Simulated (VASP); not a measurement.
# Ag (Im-3m) in VASP: single point with LDA

Aim: the single point of Ag with LDA.

Everything below comes from runs of VASP 6.6.1. Logs are shortened: lines on timing, memory, paths and dates and some standing lists are left out, and cuts for length are marked.

## 1. The cell of the first run

Symmetry: Im-3m, No. 229, cubic system. The conventional cell has a = 3.184 Å, b = 3.184 Å, c = 3.184 Å, α = 90.00°, β = 90.00°, γ = 90.00°. Within 3.6 Å of Ag (site symmetry m-3m) lie 14 Ag at 2.76 to 3.18 Å.

This isn't the form of Ag at room conditions, which is fcc.

## 2. Single point, LDA

Contents of INCAR:

```
SYSTEM = Ag
PREC = Accurate
ENCUT = 500
EDIFF = 1E-6
ISMEAR = 0
SIGMA = 0.1
LREAL = .FALSE.
LASPH = .TRUE.
NELM = 120
ALGO = Normal
ISIF = 2
LWAVE = .FALSE.
LCHARG = .FALSE.
GGA = CA
NBANDS = 12
GGA_COMPAT = .FALSE.
```

Contents of KPOINTS:

```
regular mesh
0
G
  8 8 8
  0 0 0
```

Contents of POSCAR:

```
Ag
1.0
   -1.5918570669      1.5918570669      1.5918570669
    1.5918570669     -1.5918570669      1.5918570669
    1.5918570669      1.5918570669     -1.5918570669
Ag
1
Direct
    0.0000000000      0.0000000000      0.0000000000
```

Potentials or basis: VASP PAW LDA potentials, release 64 (Ag).

Command:

```bash
> cat potpaw_LDA.64/Ag/POTCAR > POTCAR
> mpirun -np 1 vasp_std > vasp.out
```

OUTCAR:

```text
SYSTEM = Ag
   PREC = Accurate
   ENCUT = 500
   EDIFF = 1E-6
   ISMEAR = 0
   LREAL = .FALSE.
   LASPH = .TRUE.
   NELM = 120
   ISIF = 2
   GGA = CA

 ion  position               nearest neighbor table
   1  0.000  0.000  0.000-

  LATTYP: Found a body centered cubic cell.
 ALAT       =     3.1837141338

  Lattice vectors:

 A1 = (  -1.5918570669,   1.5918570669,   1.5918570669)
 A2 = (   1.5918570669,  -1.5918570669,   1.5918570669)
 A3 = (   1.5918570669,   1.5918570669,  -1.5918570669)

Analysis of symmetry for initial positions (statically):
=====================================================================
 Subroutine PRICEL returns:
 Original cell was already a primitive cell.

 Routine SETGRP: Setting up the symmetry group for a
 body centered cubic supercell.

 Subroutine GETGRP returns: Found 48 space group operations
 (whereof 48 operations were pure point group operations)
 out of a pool of 48 trial point group operations.

The static configuration has the point symmetry O_h .

Analysis of symmetry for dynamics (positions and initial velocities):
=====================================================================
 Subroutine PRICEL returns:
 Original cell was already a primitive cell.

 Routine SETGRP: Setting up the symmetry group for a
 body centered cubic supercell.

 Subroutine GETGRP returns: Found 48 space group operations
 (whereof 48 operations were pure point group operations)
 out of a pool of 48 trial point group operations.

The dynamic configuration has the point symmetry O_h .

 Subroutine INISYM returns: Found 48 space group operations
 (whereof 48 operations are pure point group operations),
 and found     1 'primitive' translations

----------------------------------------------------------------------------------------

                                     Primitive cell

  volume of cell :      16.1351

  direct lattice vectors                    reciprocal lattice vectors
    -1.591857067  1.591857067  1.591857067     0.000000000  0.314098552  0.314098552
     1.591857067 -1.591857067  1.591857067     0.314098552  0.000000000  0.314098552
     1.591857067  1.591857067 -1.591857067     0.314098552  0.314098552  0.000000000

  length of vectors
     2.757177318  2.757177318  2.757177318     0.444202432  0.444202432  0.444202432

  position of ions in fractional coordinates (direct lattice)
     0.000000000  0.000000000  0.000000000

  ion indices of the primitive-cell ions
   primitive index   ion index
                 1           1

----------------------------------------------------------------------------------------

 KPOINTS: regular mesh

Automatic generation of k-mesh.
 Grid dimensions read from file:
 generate k-points for:    8    8    8

 Generating k-lattice:

  Cartesian coordinates                     Fractional coordinates (reciprocal lattice)
     0.000000000  0.039262319  0.039262319     0.125000000  0.000000000  0.000000000
     0.039262319  0.000000000  0.039262319     0.000000000  0.125000000  0.000000000
     0.039262319  0.039262319  0.000000000     0.000000000  0.000000000  0.125000000

  Length of vectors
     0.055525304  0.055525304  0.055525304

  Shift w.r.t. Gamma in fractional coordinates (k-lattice)
     0.000000000  0.000000000  0.000000000

 Subroutine IBZKPT returns following result:
 ===========================================

 Found     29 irreducible k-points:

 Following reciprocal coordinates:
            Coordinates               Weight
  0.000000  0.000000  0.000000      1.000000
  0.125000  0.000000  0.000000     12.000000
  0.250000  0.000000  0.000000     12.000000
  0.375000  0.000000  0.000000     12.000000
  0.500000  0.000000  0.000000      6.000000
  0.125000  0.125000  0.000000     24.000000
[... 16 lines left out ...]
 -0.250000  0.250000  0.250000      6.000000
 -0.375000  0.375000  0.250000     24.000000
 [... further k-points ...]
   k-points           NKPTS =     29   k-points in BZ     NKDIM =     29   number of bands    NBANDS=     12
   number of dos      NEDOS =    301   number of ions     NIONS =      1
   total plane-waves  NPLWV =   8000
   dimension x,y,z NGX =    20 NGY =   20 NGZ =   20
   dimension x,y,z NGXF=    40 NGYF=   40 NGZF=   40
   ions per type =               1
   NGX,Y,Z   is equivalent  to a cutoff of  12.06, 12.06, 12.06 a.u.
   NGXF,Y,Z  is equivalent  to a cutoff of  24.12, 24.12, 24.12 a.u.
 SYSTEM =  Ag
   PREC   = accura    normal or accurate (medium, high low for compatibility)
   ISTART =      0    job   : 0-new  1-cont  2-samecut
   ICHARG =      2    charge: 1-file 2-atom 10-const
   ISPIN  =      1    spin polarized calculation?
   LNONCOLLINEAR =      F non collinear calculations
   LSORBIT =      F    spin-orbit coupling
   LASPH  =      T    aspherical Exc in radial PAW
   ENCUT  =  500.0 eV  36.75 Ry    6.06 a.u.   5.03  5.03  5.03*2*pi/ulx,y,z
   NELM   =    120;   NELMIN=  2; NELMDL= -5     # of ELM steps
   EDIFF  = 0.1E-05   stopping-criterion for ELM
   LREAL  =      F    real-space projection
   EDIFFG = 0.1E-04   stopping-criterion for IOM
   NSW    =      0    number of steps for IOM
   IBRION =     -1    ionic relax: 0-MD 1-quasi-New 2-CG
   NFREE  =      0    steps in history (QN), initial steepest desc. (CG)
   ISIF   =      2    stress and relaxation
   ISYM   =      2    0-nonsym 1-usesym 2-fastsym
   POTIM  = 0.5000    time-step for ionic-motion
   TEBEG  =    0.0;   TEEND  =   0.0 temperature during run
   PSTRESS=    0.0 pullay stress
   NELECT =      11.0000    total number of electrons
   NUPDOWN=      -1.0000    fix difference up-down
   EMIN   =  10.00;   EMAX   =-10.00  energy-range for DOS
   EFERMI =   0.00;   METHOD = LEGACY
   ISMEAR =     0;   SIGMA  =   0.10  broadening in eV -4-tet -1-fermi 0-gaus
   EFERMI_NEDOS =   21; number of points for ismear=-14 and -15
   IALGO  =     38    algorithm
   IMIX   =      4    mixing-type and parameters
     AMIX     =   0.40;   BMIX     =  1.00
     AMIX_MAG =   1.60;   BMIX_MAG =  1.00
  volume/ion in A,a.u.               =      16.14       108.89
  Fermi-wavevector in a.u.,A,eV,Ry     =   1.440837  2.722788 28.245866  2.076013
  Thomas-Fermi vector in A             =   2.559537
   LORBIT       =      0    0 simple, 1 ext, 2 COOP (PROOUT), +10 PAW based schemes
   GGA     = CA    functional components
   LHFCALC =     F    Hartree Fock is set to
   AEXX    =    0.0000 exact exchange contribution
   IVDW    =     0    specifies the selected vdW correction
   LEPSILON=     F    determine dielectric tensor
   LRPA    =     F    only Hartree local field effects (RPA)
 non-spin polarized calculation
 Gauss-broadening in eV      SIGMA  =   0.10
  energy-cutoff  :      500.00
  volume of cell :       16.14
 maximum number of plane-waves:       427
   NGX =  9   NGY =  9   NGZ =  9

 number of electron      10.9999999 magnetization

 Free energy of the ion-electron system (eV)
  ---------------------------------------------------
  ext. energy  EPLUGINS =         0.00000000
  ---------------------------------------------------
  free energy    TOTEN  =        -3.69549521 eV

  energy without entropy =       -3.69008546  energy(sigma->0) =       -3.69279034

 E-fermi :   9.0922     XC(G=0): -12.9133

 val. band max:        9.0883444670   @ k =   0.3750   0.1250   0.0000
 cond. band min:       9.2908974969   @ k =   0.2500   0.2500   0.0000
 fundamental gap:      0.2025530299
 Fermi energy:         9.0921591966

 k-point     1 :       0.0000    0.0000    0.0000
  band No.  band energies     occupation
      1       0.7114      2.00000
      2       3.8316      2.00000
      3       3.8316      2.00000
      4       3.8316      2.00000
      5       5.3207      2.00000
      6       5.3207      2.00000
      7      27.1020      0.00000
      8      27.1020      0.00000
      9      27.1020      0.00000
     10      34.0720      0.00000
     11      34.0721      0.00000
     12      34.1704      0.00000

 k-point     2 :       0.1250    0.0000    0.0000
  band No.  band energies     occupation
      1       1.2336      2.00000
      2       3.6945      2.00000
      3       3.8544      2.00000
      4       4.1526      2.00000
      5       5.1875      2.00000
      6       5.3318      2.00000
      7      25.8219      0.00000
      8      26.8173      0.00000
      9      27.5382      0.00000
     10      31.1140      0.00000
     11      31.2539      0.00000
     12      31.6113      0.00000

 k-point     3 :       0.2500    0.0000    0.0000
  band No.  band energies     occupation
      1       2.2543      2.00000
      2       3.3777      2.00000
      3       4.2956      2.00000
      4       5.0005      2.00000
      5       5.0867      2.00000
      6       5.3719      2.00000
      7      21.4286      0.00000
      8      24.9570      0.00000
      9      27.8843      0.00000
     10      28.5367      0.00000
     11      30.3127      0.00000
     12      32.1821      0.00000
[... 286 lines left out ...]
 k-point    23 :      -0.2500    0.2500    0.2500
  band No.  band energies     occupation
      1       3.2882      2.00000
      2       3.7000      2.00000
      3       4.3665      2.00000
      4       4.3665      2.00000
      5       4.9440      2.00000
      6       7.0271      2.00000
      7      22.5742      0.00000
      8      22.5742      0.00000
      9      23.3379      0.00000
     10      23.8105      0.00000
     11      34.7640      0.00000
     12      34.7640      0.00000

 k-point    24 :      -0.3750    0.3750    0.2500
  band No.  band energies     occupation
      1       3.0325      2.00000
      2       3.3520      2.00000
      3       4.3716      2.00000
      4       4.8210      2.00000
      5       5.8079      2.00000
      6       9.3723      0.00007
      7      17.8285      0.00000
      8      20.3284      0.00000
      9      22.9595      0.00000
     10      25.4131      0.00000
     11      32.9851      0.00000
     12      34.8046      0.00000

 [... further k-points ...]

------------------------ aborting loop because EDIFF is reached ----------------------------------------

  FORCE on cell =-STRESS in cart. coord.  units (eV):
  Direction    XX          YY          ZZ          XY          YZ          ZX
  --------------------------------------------------------------------------------------
  -------------------------------------------------------------------------------------
  Total        0.0102266      0.0102266      0.0102266      0.0000000     -0.0000000      0.0000000
  in kB        1.0154734      1.0154734      1.0154734      0.0000000     -0.0000000      0.0000000
  external PRESSURE =       1.0154734 kB  Pullay stress =       0.0000000 kB

 VOLUME and BASIS-vectors are now :
 -----------------------------------------------------------------------------
  energy-cutoff  :      500.00
  volume of cell :       16.14
      direct lattice vectors                 reciprocal lattice vectors
    -1.591857067  1.591857067  1.591857067     0.000000000  0.314098552  0.314098552
     1.591857067 -1.591857067  1.591857067     0.314098552  0.000000000  0.314098552
     1.591857067  1.591857067 -1.591857067     0.314098552  0.314098552  0.000000000

 POSITION                                       TOTAL-FORCE (eV/Angst)
 -----------------------------------------------------------------------------------
      0.00000      0.00000      0.00000        -0.000000      0.000000      0.000000
 -----------------------------------------------------------------------------------
    total drift:                                0.000000     -0.000000      0.000000

  FREE ENERGIE OF THE ION-ELECTRON SYSTEM (eV)
  ---------------------------------------------------
  free  energy   TOTEN  =        -3.6954952107 eV

  energy  without entropy=       -3.6900854621  energy(sigma->0) =       -3.69279034
```

It used 6.4 s of CPU time on 1 thread of Intel Xeon 8481C (shared host).

What came out:

```
Free energy            : -3.6955 eV
Pressure               : 0.1 GPa
Band gap on the k mesh : zero (an odd number of electrons rules out a gap without spin polarisation)
```

The gap in the log of VASP goes by the Fermi energy; the results here count the filled bands.